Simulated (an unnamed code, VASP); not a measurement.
Zr3N4: VASP beside the unnamed code

Contents of INCAR:

```
ALGO = Normal ; EDIFF = 1E-6
ENCUT = 600 ; GGA = PE
GGA_COMPAT = False ; ISIF = 2
ISMEAR = -1 ; KPAR = 4
LASPH = True ; LCHARG = False
LMAXMIX = 4 ; LORBIT = 11
LORBMOM = True ; LREAL = False
LSORBIT = True ; LWAVE = False
MAGMOM = 0 0 0 0 0 0 0 0 0 0 0 0 0 0 0 0 0 0 0 0 0 0 0 0 0 0 0 0 0 0 0 0 0 0 0 0 0 0 0 0 0 0 ; NBANDS = 136
NELM = 200 ; PREC = Accurate
SIGMA = 0.02
```

The input KPOINTS:

```
k-points
0
Gamma
  6 6 6
```

File POSCAR:

```
Zr3N4
1.0
   -3.3878897692      3.3878897692      3.3878897692
    3.3878897692     -3.3878897692      3.3878897692
    3.3878897692      3.3878897692     -3.3878897692
Zr N
6 8
Direct
    0.2500000000      0.6250000000      0.3750000000
    0.3750000000      0.2500000000      0.6250000000
    0.7500000000      0.8750000000      0.1250000000
    0.1250000000      0.7500000000      0.8750000000
    0.6250000000      0.3750000000      0.2500000000
    0.8750000000      0.1250000000      0.7500000000
    0.1295732492      0.1295732492      0.1295732492
    0.8704267508      0.5000000000      0.0000000000
    0.5000000000      0.0000000000      0.3704267508
    0.0000000000      0.8704267508      0.5000000000
    0.3704267508      0.5000000000      0.0000000000
    0.6295732492      0.6295732492      0.6295732492
    0.0000000000      0.3704267508      0.5000000000
    0.5000000000      0.0000000000      0.8704267508
```

Input for the unnamed code:

```yaml
crystal:
  lattice:
    - [-3.3878897692, 3.3878897692, 3.3878897692]
    - [3.3878897692, -3.3878897692, 3.3878897692]
    - [3.3878897692, 3.3878897692, -3.3878897692]
  atoms:
    - { symbol: Zr, position: [0.25, 0.625, 0.375] }
    - { symbol: Zr, position: [0.375, 0.25, 0.625] }
    - { symbol: Zr, position: [0.75, 0.875, 0.125] }
    - { symbol: Zr, position: [0.125, 0.75, 0.875] }
    - { symbol: Zr, position: [0.625, 0.375, 0.25] }
    - { symbol: Zr, position: [0.875, 0.125, 0.75] }
    - { symbol: "N", position: [0.1295732492, 0.1295732492, 0.1295732492] }
    - { symbol: "N", position: [0.8704267508, 0.5, 0.0] }
    - { symbol: "N", position: [0.5, 0.0, 0.3704267508] }
    - { symbol: "N", position: [0.0, 0.8704267508, 0.5] }
    - { symbol: "N", position: [0.3704267508, 0.5, 0.0] }
    - { symbol: "N", position: [0.6295732492, 0.6295732492, 0.6295732492] }
    - { symbol: "N", position: [0.0, 0.3704267508, 0.5] }
    - { symbol: "N", position: [0.5, 0.0, 0.8704267508] }
kpoints:
  mp_grid: { grid: [6, 6, 6] }
  band_path:
    path:
      - [0.0, 0.0, 0.0]
      - [0.5, -0.5, 0.5]
      - [0.0, 0.0, 0.5]
      - [0.25, 0.25, 0.25]
    npoints: 1
hamiltonian:
  xc: pbe
scf:
  occupations: { method: fermi_dirac, width: 0.02 }
  n_extra_bands: 14
magnetization:
  noncollinear: true
  spin_orbit: true
output:
  forces: true
  stress: true
  eigenvalues: true
  write_density: true
  write_potential: true
  elf: true
  volumetric_format: npy
```

Alike in both runs: task single point; functional PBE; k mesh 6 × 6 × 6; occupations fermi-dirac, width 0.02 eV; non-collinear spin, spin-orbit coupling.

|  | VASP | unnamed code |
| --- | --- | --- |
| version | VASP 6.6.1 | unnamed code |
| potentials or method | VASP PAW PBE potentials, release 64 (Zr_sv, N) | plane waves, PAW |
| plane-wave cutoff (eV) | 600 | 420 |
| valence electrons in the cell | 112 | 112 |

```tsv
	VASP	unnamed code	unnamed code less VASP
pressure (GPa)	2.2	2.0	-0.12
rms of the force components (eV/Å)	0.058	0.051	-0.0069
```

Atom by atom the forces differ by 0.007 eV/Å (rms over components).

Cost of the runs:

|  | VASP | unnamed code |
| --- | --- | --- |
| wall time | not given | 33 s |
| run on | 4 cores (one MPI rank each) | 2 threads |
| processor | virtual AMD Turin | AMD EPYC 7R13 (Zen 3) |
| GPUs | none | 1 NVIDIA H100 GPU |
| launch command | `mpirun -np 4 vasp_ncl > vasp.out` | not recorded |

Each time is that of a single run on a host shared with other jobs, which can slow it. A run may also have computed things that aren't shown. The unnamed code was a development build.
